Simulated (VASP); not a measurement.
# InGaAs in VASP: a series of runs

The runs below take InGaAs through single point, with PBE+D3(BJ).

Everything below comes from runs of VASP 6.6.1. Logs are shortened: lines on timing, memory, paths and dates and some standing lists are left out, and cuts for length are marked.

### 1 The cell of the first run

The cell holds a slab with vacuum, 3 atoms: a = 4.335 Å, b = 4.335 Å, c = 17.670 Å, α = 90.00°, β = 90.00°, γ = 120.00°.

### 2 Single point, PBE+D3(BJ), collinear spin

Contents of INCAR:

```
PREC = Accurate
ENCUT = 400
EDIFF = 1E-6
ISMEAR = 0
SIGMA = 0.05
LREAL = False
LASPH = True
NELM = 200
ALGO = Normal
ISIF = 2
LWAVE = False
LCHARG = False
ISPIN = 2
MAGMOM = 0 0 1
LORBIT = 11
LDIPOL = True
IDIPOL = 3
DIPOL = 0.5 0.5 0.304
GGA = PE
IVDW = 12
NBANDS = 26
GGA_COMPAT = False
NELMDL = -8
```

Contents of KPOINTS:

```
regular mesh
0
Gamma
  6 6 1
```

Contents of POSCAR:

```
InGaAs
1.0
    4.3353547912      0.0000000000      0.0000000000
   -2.1676773956      3.7545273836      0.0000000000
    0.0000000000      0.0000000000     17.6695326066
In As Ga
1 1 1
Direct
    0.3333333333      0.6666666667      0.2642702957
    0.6666666667      0.3333333333      0.2263783706
    1.2222222222     -0.2222222222      0.4221692092
```

Potentials or basis: VASP PAW PBE potentials, release 64 (In_d, As, Ga_d).

Run with:

```
$ cat potpaw_PBE.64/In_d/POTCAR potpaw_PBE.64/As/POTCAR potpaw_PBE.64/Ga_d/POTCAR > POTCAR
$ mpirun -np 1 vasp_std > vasp.out
```

OUTCAR:

```text
PREC = Accurate
   ENCUT = 400
   EDIFF = 1E-6
   ISMEAR = 0
   LREAL = False
   LASPH = True
   NELM = 200
   ISIF = 2
   ISPIN = 2
   LORBIT = 11
   GGA = PE
   IVDW = 12
   NELMDL = -8
 IVDW          = 12

 ion  position               nearest neighbor table
   1  0.333  0.667  0.264-   2 2.59   2 2.59   2 2.59   3 2.91
   2  0.667  0.333  0.226-   1 2.59   1 2.59   1 2.59
   3  0.222  0.778  0.422-   1 2.91

  LATTYP: Found a hexagonal cell.
 ALAT       =     4.3353547912
 C/A-ratio  =     4.0756831811

  Lattice vectors:

 A1 = (   4.3353547912,   0.0000000000,   0.0000000000)
 A2 = (  -2.1676773956,   3.7545273836,   0.0000000000)
 A3 = (   0.0000000000,   0.0000000000,  17.6695326066)

Analysis of symmetry for initial positions (statically):
=====================================================================
 Subroutine PRICEL returns:
 Original cell was already a primitive cell.

 Routine SETGRP: Setting up the symmetry group for a
 hexagonal supercell.

 Subroutine GETGRP returns: Found  2 space group operations
 (whereof  2 operations were pure point group operations)
 out of a pool of 24 trial point group operations.

The static configuration has the point symmetry C_1h.

Analysis of symmetry for dynamics (positions and initial velocities):
=====================================================================
 Subroutine PRICEL returns:
 Original cell was already a primitive cell.

 Routine SETGRP: Setting up the symmetry group for a
 hexagonal supercell.

 Subroutine GETGRP returns: Found  2 space group operations
 (whereof  2 operations were pure point group operations)
 out of a pool of 24 trial point group operations.

The dynamic configuration has the point symmetry C_1h.

Analysis of structural, dynamic, and magnetic symmetry:
=====================================================================
 Subroutine PRICEL returns:
 Original cell was already a primitive cell.

 Routine SETGRP: Setting up the symmetry group for a
 hexagonal supercell.

 Subroutine GETGRP returns: Found  2 space group operations
 (whereof  2 operations were pure point group operations)
 out of a pool of 24 trial point group operations.

The overall configuration has the point symmetry C_1h.

 Subroutine INISYM returns: Found  2 space group operations
 (whereof  2 operations are pure point group operations),
 and found     1 'primitive' translations

----------------------------------------------------------------------------------------

                                     Primitive cell

  volume of cell :     287.6107

  direct lattice vectors                    reciprocal lattice vectors
     4.335354791  0.000000000  0.000000000     0.230661629  0.133172554  0.000000000
    -2.167677396  3.754527384  0.000000000     0.000000000  0.266345108  0.000000000
     0.000000000  0.000000000 17.669532607     0.000000000  0.000000000  0.056594593

  length of vectors
     4.335354791  4.335354791 17.669532607     0.266345108  0.266345108  0.056594593

  position of ions in fractional coordinates (direct lattice)
     0.333333333  0.666666667  0.264270296
     0.666666667  0.333333333  0.226378371
     0.222222222  0.777777778  0.422169209

  ion indices of the primitive-cell ions
   primitive index   ion index
                 1           1
                 2           2
                 3           3

----------------------------------------------------------------------------------------

 KPOINTS: regular mesh

Automatic generation of k-mesh.
 Grid dimensions read from file:
 generate k-points for:    6    6    1

 Generating k-lattice:

  Cartesian coordinates                     Fractional coordinates (reciprocal lattice)
     0.038443605  0.022195426  0.000000000     0.166666667  0.000000000  0.000000000
     0.000000000  0.044390851  0.000000000     0.000000000  0.166666667  0.000000000
     0.000000000  0.000000000  0.056594593     0.000000000  0.000000000  1.000000000

  Length of vectors
     0.044390851  0.044390851  0.056594593

  Shift w.r.t. Gamma in fractional coordinates (k-lattice)
     0.000000000  0.000000000  0.000000000

 Subroutine IBZKPT returns following result:
 ===========================================

 Found     13 irreducible k-points:

 Following reciprocal coordinates:
            Coordinates               Weight
  0.000000  0.000000  0.000000      1.000000
  0.166667  0.000000  0.000000      4.000000
 -0.166667  0.166667  0.000000      2.000000
  0.333333  0.000000  0.000000      4.000000
 -0.333333  0.333333  0.000000      2.000000
  0.500000  0.000000  0.000000      2.000000
  0.500000  0.500000  0.000000      1.000000
  0.166667  0.166667  0.000000      2.000000
 -0.166667  0.333333  0.000000      4.000000
  0.333333  0.166667  0.000000      4.000000
 -0.166667  0.500000  0.000000      4.000000
  0.500000  0.333333  0.000000      4.000000
  0.333333  0.333333  0.000000      2.000000
   k-points           NKPTS =     13   k-points in BZ     NKDIM =     13   number of bands    NBANDS=     26
   number of dos      NEDOS =    301   number of ions     NIONS =      3
   total plane-waves  NPLWV =  94080
   dimension x,y,z NGX =    28 NGY =   28 NGZ =  120
   dimension x,y,z NGXF=    56 NGYF=   56 NGZF=  240
   ions per type =               1   1   1
   NGX,Y,Z   is equivalent  to a cutoff of  10.74, 10.74, 11.29 a.u.
   NGXF,Y,Z  is equivalent  to a cutoff of  21.47, 21.47, 22.58 a.u.
 SYSTEM =  unknown system
   PREC   = accura    normal or accurate (medium, high low for compatibility)
   ISTART =      0    job   : 0-new  1-cont  2-samecut
   ICHARG =      2    charge: 1-file 2-atom 10-const
   ISPIN  =      2    spin polarized calculation?
   LNONCOLLINEAR =      F non collinear calculations
   LSORBIT =      F    spin-orbit coupling
   LASPH  =      T    aspherical Exc in radial PAW
   ENCUT  =  400.0 eV  29.40 Ry    5.42 a.u.   7.07  7.07 28.81*2*pi/ulx,y,z
   NELM   =    200;   NELMIN=  2; NELMDL= -8     # of ELM steps
   EDIFF  = 0.1E-05   stopping-criterion for ELM
   LREAL  =      F    real-space projection
   EDIFFG = 0.1E-04   stopping-criterion for IOM
   NSW    =      0    number of steps for IOM
   IBRION =     -1    ionic relax: 0-MD 1-quasi-New 2-CG
   NFREE  =      0    steps in history (QN), initial steepest desc. (CG)
   ISIF   =      2    stress and relaxation
   ISYM   =      2    0-nonsym 1-usesym 2-fastsym
   POTIM  = 0.5000    time-step for ionic-motion
   TEBEG  =    0.0;   TEEND  =   0.0 temperature during run
   PSTRESS=    0.0 pullay stress
   NELECT =      31.0000    total number of electrons
   NUPDOWN=      -1.0000    fix difference up-down
   EMIN   =  10.00;   EMAX   =-10.00  energy-range for DOS
   EFERMI =   0.00;   METHOD = LEGACY
   ISMEAR =     0;   SIGMA  =   0.05  broadening in eV -4-tet -1-fermi 0-gaus
   EFERMI_NEDOS =   21; number of points for ismear=-14 and -15
   IALGO  =     38    algorithm
   IMIX   =      4    mixing-type and parameters
     AMIX     =   0.40;   BMIX     =  1.00
     AMIX_MAG =   1.60;   BMIX_MAG =  1.00
  volume/ion in A,a.u.               =      95.87       646.96
  Fermi-wavevector in a.u.,A,eV,Ry     =   0.779101  1.472287  8.258713  0.606998
  Thomas-Fermi vector in A             =   1.882135
   LORBIT       =     11    0 simple, 1 ext, 2 COOP (PROOUT), +10 PAW based schemes
   GGA     = PE    functional components
   LHFCALC =     F    Hartree Fock is set to
   AEXX    =    0.0000 exact exchange contribution
   IVDW    =    12    specifies the selected vdW correction
   LEPSILON=     F    determine dielectric tensor
   LRPA    =     F    only Hartree local field effects (RPA)
 spin polarized calculation
 Gauss-broadening in eV      SIGMA  =   0.05
  energy-cutoff  :      400.00
  volume of cell :      287.61
 maximum number of plane-waves:      5247
   NGX = 15   NGY = 15   NGZ = 57

 number of electron      30.9999990 magnetization       0.3436437

 dipolmoment           0.000000      0.000000     -0.099885 electrons x Angstroem

 Free energy of the ion-electron system (eV)
  ---------------------------------------------------
  ext. energy  EPLUGINS =         0.00000000
  ---------------------------------------------------
  free energy    TOTEN  =        -8.54100240 eV

  energy without entropy =       -8.53773937  energy(sigma->0) =       -8.53937089

 E-fermi :  -1.6279     XC(G=0):  -3.5561

 val. band max:       -1.6827816641   @ k =  -0.3333   0.3333   0.0000
 cond. band min:      -1.6154053469   @ k =  -0.1667   0.5000   0.0000
 fundamental gap:      0.0673763172
 Fermi energy:        -1.6279303988

 spin component 1

 k-point     1 :       0.0000    0.0000    0.0000
  band No.  band energies     occupation
      1     -17.1866      1.00000
      2     -17.1799      1.00000
      3     -17.1460      1.00000
      4     -17.1223      1.00000
      5     -17.1081      1.00000
      6     -16.3351      1.00000
[... 366 lines left out ...]
     25       5.0742      0.00000
     26       5.3081      0.00000
 Fermi energy:        -1.6279303988

 spin component 2

 k-point     1 :       0.0000    0.0000    0.0000
  band No.  band energies     occupation
      1     -17.1676      1.00000
      2     -17.1625      1.00000
      3     -17.1325      1.00000
      4     -17.1031      1.00000
      5     -17.0933      1.00000
      6     -16.3252      1.00000
[... 366 lines left out ...]
     25       5.1297      0.00000
     26       5.3842      0.00000

------------------------ aborting loop because EDIFF is reached ----------------------------------------

 vacuum level on the upper side and lower side of the slab       (xc-potential included)        -0.537         0.537

 Edisp (eV)   -0.59001

 E8    (eV) :    -0.2905

  FORCE on cell =-STRESS in cart. coord.  units (eV):
  Direction    XX          YY          ZZ          XY          YZ          ZX
  --------------------------------------------------------------------------------------
  -------------------------------------------------------------------------------------
  Total      -0.63745    -0.80177    -0.82488    -0.14230     0.22618    -0.39175
  in kB      -3.55102    -4.46637    -4.59513    -0.79272     1.25996    -2.18232
  external pressure =       -4.20 kB  Pullay stress =        0.00 kB

 VOLUME and BASIS-vectors are now :
 -----------------------------------------------------------------------------
  energy-cutoff  :      400.00
  volume of cell :      287.61
      direct lattice vectors                 reciprocal lattice vectors
     4.335354791  0.000000000  0.000000000     0.230661629  0.133172554  0.000000000
    -2.167677396  3.754527384  0.000000000     0.000000000  0.266345108  0.000000000
     0.000000000  0.000000000 17.669532607     0.000000000  0.000000000  0.056594593

 POSITION                                       TOTAL-FORCE (eV/Angst)
 -----------------------------------------------------------------------------------
     -0.00000      2.50302      4.66953         0.233068     -0.134562      0.290033
      2.16768      1.25151      4.00000        -0.075056      0.043334     -0.018962
     -0.72256      2.92019      7.45953        -0.158012      0.091228     -0.271070
 -----------------------------------------------------------------------------------
    total drift:                                0.000562     -0.000325      0.000028

  FREE ENERGIE OF THE ION-ELECTRON SYSTEM (eV)
  ---------------------------------------------------
  free  energy   TOTEN  =        -9.1310162328 eV

  energy  without entropy=       -9.1277532045  energy(sigma->0) =       -9.12938472

 vacuum level on the upper side and lower side of the slab         1.856         2.969

 total charge

# of ion       s       p       d       tot
------------------------------------------
    1        0.884   0.706   9.871  11.461
    2        1.255   1.474   0.019   2.748
    3        1.169   0.285   9.919  11.373
--------------------------------------------------
tot          3.308   2.465  19.809  25.582

 magnetization (x)

# of ion       s       p       d       tot
------------------------------------------
    1        0.002   0.017   0.002   0.021
    2        0.000   0.011   0.000   0.012
    3       -0.002   0.076   0.000   0.074
--------------------------------------------------
tot         -0.000   0.105   0.002   0.107
```

Run time: 8.3 min. Hardware: 1 thread of Intel Xeon 8259CL, shared host; peak memory 0.44 GiB.

What came out:

```yaml
Free_energy: -9.1310 eV
Largest_force: 0.396 eV/Å
Net_moment: 0.34 μB per cell
Site_moments: In +0.02; As +0.01; Ga +0.07 μB
Valence_electrons_inside_the_program's_atomic_spheres: In 11.46; As 2.75; Ga 11.37
Dispersion_energy_per_atom: -0.197 eV
```

Forces in eV/Å, atoms in the order of the input:
```
In   0.233 -0.135  0.290
As  -0.075  0.043 -0.019
Ga  -0.158  0.091 -0.271
```

Caveat: a moment this small can come from the mesh or the smearing; spin-orbit coupling is left out, which moves the levels of the heavy elements.

### 3 Single point, PBE+D3(BJ), collinear spin

Contents of INCAR:

```
SYSTEM = InGaAs
ALGO = Normal
DIPOL = 0.5 0.5 0.321
EDIFF = 1E-6
ENCUT = 400
GGA = PE
GGA_COMPAT = .False.
IDIPOL = 3
ISIF = 2
ISMEAR = 0
ISPIN = 2
IVDW = 12
LASPH = .True.
LCHARG = .True.
LDIPOL = .True.
LELF = .True.
LORBIT = 11
LREAL = .False.
LVACPOTAV = .True.
LVHAR = .True.
LWAVE = .False.
MAGMOM = 0 0 1
NBANDS = 26
NELM = 200
NELMDL = -8
PREC = Accurate
SIGMA = 0.05
```

Contents of KPOINTS:

```
k-points
0
Gamma
  6 6 1
  0 0 0
```

Changes to POSCAR since step 2:

```diff
@@ -10,2 +10,2 @@
     0.6666666667      0.3333333333      0.2263783706
-    1.2222222222     -0.2222222222      0.4221692092
+    1.2222222222     -0.2222222222      0.4731043425
```

Potentials or basis: VASP PAW PBE potentials, release 64 (In_d, As, Ga_d).

Run with:

```
$ cat potpaw_PBE.64/In_d/POTCAR potpaw_PBE.64/As/POTCAR potpaw_PBE.64/Ga_d/POTCAR > POTCAR
$ mpirun -np 1 vasp_std > vasp.out
```

Wall time 23 min (1 thread of Intel Xeon 8259CL, shared host); peak memory 0.46 GiB.

The run converged. Its results:

```yaml
Free_energy: -8.7611 eV
Largest_force: 0.346 eV/Å
Net_moment: 0.44 μB per cell
Site_moments: In +0.00; As +0.00; Ga +0.10 μB
Valence_electrons_inside_the_program's_atomic_spheres: In 11.41; As 2.75; Ga 11.34
Dispersion_energy_per_atom: -0.179 eV
```

Forces on the atoms (eV/Å):
```
In   0.059 -0.034  0.211
As  -0.020  0.012  0.132
Ga  -0.038  0.022 -0.343
```

Levels at points of the mesh, in eV from the Fermi level:
Spin up:
```
           k point  band 13  band 14  band 15  band 16  band 17  band 18  band 19  band 20
(0.00, 0.00, 0.00)    -3.32    -0.97    -0.96    -0.18     0.13     2.70     3.03     3.09
(0.50, 0.00, 0.00)    -5.32    -2.20    -1.61    -0.70     0.17     1.39     2.15     2.50
(0.50, 0.50, 0.00)    -5.37    -2.20    -1.54    -0.88     0.45     1.62     1.91     2.08
```
Spin down:
| k point | band 13 | band 14 | band 15 | band 16 | band 17 | band 18 |
| --- | --- | --- | --- | --- | --- | --- |
| (0.00, 0.00, 0.00) | -3.30 | -0.97 | -0.96 | -0.15 | 0.26 | 2.82 |
| (0.50, 0.00, 0.00) | -5.10 | -2.20 | -1.56 | -0.25 | 0.24 | 1.42 |
| (0.50, 0.50, 0.00) | -5.11 | -2.20 | -1.53 | -0.55 | 0.53 | 1.68 |

Caveat: a moment this small can come from the mesh or the smearing; spin-orbit coupling is left out, which moves the levels of the heavy elements.

### 4 Single point, PBE+D3(BJ), collinear spin

Contents of INCAR:

```
SYSTEM = InGaAs
ALGO = Normal ; DIPOL = 0.5 0.5 0.304
EDIFF = 1E-6 ; ENCUT = 400
GGA = PE ; GGA_COMPAT = .FALSE.
IDIPOL = 3 ; ISIF = 2
ISMEAR = 0 ; ISPIN = 2
IVDW = 12 ; LASPH = .TRUE.
LCHARG = .TRUE. ; LDIPOL = .TRUE.
LELF = .TRUE. ; LORBIT = 11
LREAL = .FALSE. ; LVACPOTAV = .TRUE.
LVHAR = .TRUE. ; LWAVE = .FALSE.
MAGMOM = 0 0 1 ; NBANDS = 26
NELM = 200 ; NELMDL = -8
PREC = Accurate ; SIGMA = 0.05
```

Contents of KPOINTS:

```
k-points
0
G
  6 6 1
  0 0 0
```

Changes to POSCAR since step 3:

```diff
@@ -10,2 +10,2 @@
     0.6666666667      0.3333333333      0.2263783706
-    1.2222222222     -0.2222222222      0.4731043425
+    0.4444444444      0.5555555556      0.4221692092
```

Run with:

```
$ cat potpaw_PBE.64/In_d/POTCAR potpaw_PBE.64/As/POTCAR potpaw_PBE.64/Ga_d/POTCAR > POTCAR
$ mpirun -np 1 vasp_std > vasp.out
```

It took 12 min on 1 thread of Intel Xeon 8259CL, shared host; peak memory 0.45 GiB.

It converged, with:

```yaml
Free_energy: -9.1834 eV
Largest_force: 0.400 eV/Å
Net_moment: 0.00 μB per cell
Valence_electrons_inside_the_program's_atomic_spheres: In 11.46; As 2.75; Ga 11.38
Dispersion_energy_per_atom: -0.196 eV
```

Forces in eV/Å, atoms in the order of the input:
```
In  -0.158  0.091  0.329
As  -0.137  0.079 -0.118
Ga   0.294 -0.170 -0.210
```

Levels at points of the mesh, in eV from the Fermi level:
Spin up:
| k point | band 12 | band 13 | band 14 | band 15 | band 16 | band 17 | band 18 | band 19 |
| --- | --- | --- | --- | --- | --- | --- | --- | --- |
| (0.00, 0.00, 0.00) | -6.22 | -2.84 | -0.79 | -0.75 | 0.01 | 1.06 | 3.10 | 3.23 |
| (0.50, 0.00, 0.00) | -6.14 | -4.81 | -2.01 | -1.40 | -0.51 | 0.58 | 1.91 | 2.61 |
| (0.50, 0.50, 0.00) | -6.26 | -4.63 | -2.01 | -1.74 | -0.06 | 0.47 | 1.74 | 2.44 |
Spin down:
```csv
k point,band 11,band 12,band 13,band 14,band 15,band 16,band 17,band 18,band 19,band 20
"(0.00, 0.00, 0.00)",-11.20,-6.22,-2.84,-0.79,-0.75,0.01,1.06,3.10,3.23,3.52
"(0.50, 0.00, 0.00)",-10.13,-6.14,-4.81,-2.01,-1.40,-0.51,0.58,1.91,2.61,3.60
"(0.50, 0.50, 0.00)",-10.11,-6.26,-4.63,-2.01,-1.74,-0.06,0.47,1.74,2.44,4.10
```

Caveat: spin-orbit coupling is left out, which moves the levels of the heavy elements.

### 5 Summary

```tsv
cell	gap on the mesh (eV)	moment (μB)	largest force (eV/Å)
as given, atomic positions A	none	0.34	0.40
as given, atomic positions B	none	0.44	0.35
as given, atomic positions C	none	0.00	0.40
```

Alike in all rows: task single point; level PBE+D3(BJ); potentials or basis VASP PAW PBE potentials, release 64 (In_d, As, Ga_d); spin collinear; k mesh 6 × 6 × 1; cutoff (eV) 400; smearing gaussian 0.05 eV.

Caveats: spin-orbit coupling is left out, which moves the levels of the heavy elements; a moment this small can come from the mesh or the smearing (at least some runs).

Total energies depend on the potentials used, so only differences within one code and one set of settings carry meaning.

The gap in the log of VASP goes by the Fermi energy; the results here count the filled bands.